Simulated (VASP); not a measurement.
Here is a VASP 6.6.1 calculation.

The input INCAR:

```
SYSTEM = W
PREC = Accurate
ENCUT = 400
EDIFF = 1E-6
ISMEAR = 0
SIGMA = 0.1
LREAL = .FALSE.
LASPH = .TRUE.
NELM = 120
ALGO = Normal
ISIF = 2
LWAVE = .FALSE.
LCHARG = .TRUE.
LDIPOL = .TRUE.
IDIPOL = 3
DIPOL = 0.5 0.5 0.314
LELF = .TRUE.
LVHAR = .TRUE.
LVACPOTAV = .TRUE.
NBANDS = 28
GGA_COMPAT = .FALSE.
NELMDL = -8
```

KPOINTS

```
regular mesh
0
G
  12 12 1
  0 0 0
```

The input POSCAR:

```
W
1.0
    2.8093052383      0.0000000000      0.0000000000
   -1.4046526191      2.4329297033      0.0000000000
    0.0000000000      0.0000000000     20.1150044621
W
3
Direct
    0.6666666667      0.3333333333      0.1988565306
    0.3333333333      0.6666666667      0.3135708647
    0.0000000000      0.0000000000      0.4282874746
```

Potentials or basis: VASP PAW LDA potentials, release 64 (W_sv).

The run is started by

```bash
$ cat potpaw_LDA.64/W_sv/POTCAR > POTCAR
$ mpirun -np 1 vasp_std > vasp.out
```

Predict the band gap on the k mesh.

zero (bands 21 and 22 overlap by 1.73 eV).

Estimate the largest force.

0.063 eV/Å.

Forces in eV/Å, atoms in the order of the input:
```
W    0.000  0.000 -0.063
W    0.000  0.000  0.000
W    0.000  0.000  0.063
```

Caveat: spin-orbit coupling is left out, which moves the levels of the heavy elements.

Cost: the LDA single point behind this (3 atoms in its input) needed 50 s of wall time on one MPI rank of Intel Xeon 8481C. The host was shared, so the time is rough.
